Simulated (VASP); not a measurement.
# AcSiRu: single point with PBEsol

The system is AcSiRu.

```
Ac Ru Si
1.0
     4.12972    0.00000    0.00000
    -2.06486    3.57644    0.00000
     0.00000    0.00000    4.58231
Ac Ru Si
1 1 1
Cartesian
  0.0000 0.0000 0.0000
  2.0649 1.1921 2.2912
  0.0000 2.3843 2.2912
```

| Quantity | Value |
| --- | --- |
| Program | VASP 6.6.1 |
| Task | single point |
| Functional | PBEsol |
| Potentials or basis | VASP PAW PBE potentials, release 64 (Ac, Ru_pv, Si) |
| Cutoff | 520 eV |
| k mesh | 8 × 8 × 8 |
| Occupations | gaussian, width 0.05 eV |
| Spin | no spin polarisation |
| Dipole correction | no |
| k mesh for the DOS | 12 × 12 × 12 |
| Occupations for the DOS | tetrahedron |
| Further INCAR settings | ALGO = Normal; EDIFF = 1e-06; NBANDS = 22 |

| Quantity | Value |
| --- | --- |
| Valence electrons inside the program's atomic spheres | Ac 8.39; Ru 12.80; Si 1.68 |

Levels at points of the mesh, in eV from the Fermi level:
```tsv
k point	band 12	band 13	band 14	band 15	band 16	band 17
(0.00, 0.00, 0.00)	-1.66	-1.66	-0.36	0.78	1.25	1.25
(0.50, 0.00, 0.00)	-2.08	-2.08	-1.72	0.49	0.59	1.21
(0.00, 0.00, 0.50)	-1.93	-1.93	-1.06	2.13	2.72	2.72
(0.50, 0.00, 0.50)	-1.67	-1.45	-1.06	-0.80	-0.16	1.03
```

Wall time 2.4 min on 1 thread of Intel(R) Xeon(R) Platinum 8259CL CPU @ 2.50GHz (Skylake/Cascade Lake), with other jobs on the host, peak memory 0.38 GiB.

Caveat: spin-orbit coupling is left out, which moves the levels of the heavy elements.
